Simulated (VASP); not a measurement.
Wanted: the native input for a VASP 6.6.1 run.

| Item | Value |
| --- | --- |
| Task | single point |
| Functional | PBE |
| Potentials or basis | VASP PAW PBE potentials, release 64 (La, Ta_pv, O) |
| Cutoff | 600 eV |
| k mesh | 3 × 3 × 1 |
| Occupations | gaussian, width 0.15 eV |
| Spin | no spin polarisation |
| Dipole correction | no |
| Further INCAR settings | ALGO = Normal; EDIFF = 1e-06; NBANDS = 77 |

The structure of La2TaO5 lies in POSCAR:

```
La2TaO5
1.0
    2.0265995013     -6.0987429463      0.0000000000
    2.0265995013      6.0987429463      0.0000000000
    0.0000000000      0.0000000000     11.0610267614
La Ta O
4 2 10
Direct
    0.1385485123      0.8614514877      0.9194929379
    0.1385485123      0.8614514877      0.5805070621
    0.8614514877      0.1385485123      0.4194929379
    0.8614514877      0.1385485123      0.0805070621
    0.8351252560      0.1648747440      0.7500000000
    0.1648747440      0.8351252560      0.2500000000
    0.9455068586      0.0544931414      0.8785929011
    0.9455068586      0.0544931414      0.6214070989
    0.7320182090      0.2679817910      0.9078118998
    0.7320182090      0.2679817910      0.5921881002
    0.0544931414      0.9455068586      0.3785929011
    0.0544931414      0.9455068586      0.1214070989
    0.2679817910      0.7320182090      0.4078118998
    0.2679817910      0.7320182090      0.0921881002
    0.3012529870      0.6987470130      0.7500000000
    0.6987470130      0.3012529870      0.2500000000
```

One way to write it, as run:

INCAR

```
SYSTEM = La2TaO5
PREC = Accurate ; ENCUT = 600
EDIFF = 1E-6 ; ISMEAR = 0
SIGMA = 0.15 ; LREAL = .False.
LASPH = .True. ; NELM = 200
ALGO = Normal ; ISIF = 2
LWAVE = .False. ; LCHARG = .False.
GGA = PE ; NBANDS = 77
GGA_COMPAT = .False. ; LMAXMIX = 6
```

KPOINTS

```
Automatic mesh
0
Gamma
  3 3 1
  0 0 0
```

Potentials or basis: VASP PAW PBE potentials, release 64 (La, Ta_pv, O).

The run is started by

```console
$ cat potpaw_PBE.64/La/POTCAR potpaw_PBE.64/Ta_pv/POTCAR potpaw_PBE.64/O/POTCAR > POTCAR
$ mpirun -np 1 vasp_std > vasp.out
```

It gave:

```json
{
 "Pressure": "-0.2 GPa",
 "Largest force": "0.083 eV/Å",
 "Band gap on the k mesh": "0.28 eV (least direct gap 0.49 eV)"
}
```

Caveat: the k points lie up to 0.57 Å⁻¹ apart; spin-orbit coupling is left out, which moves the levels of the heavy elements.

Run time: 6.1 min on 1 thread of Intel Xeon 8481C, on a shared host, peak memory 0.63 GiB.
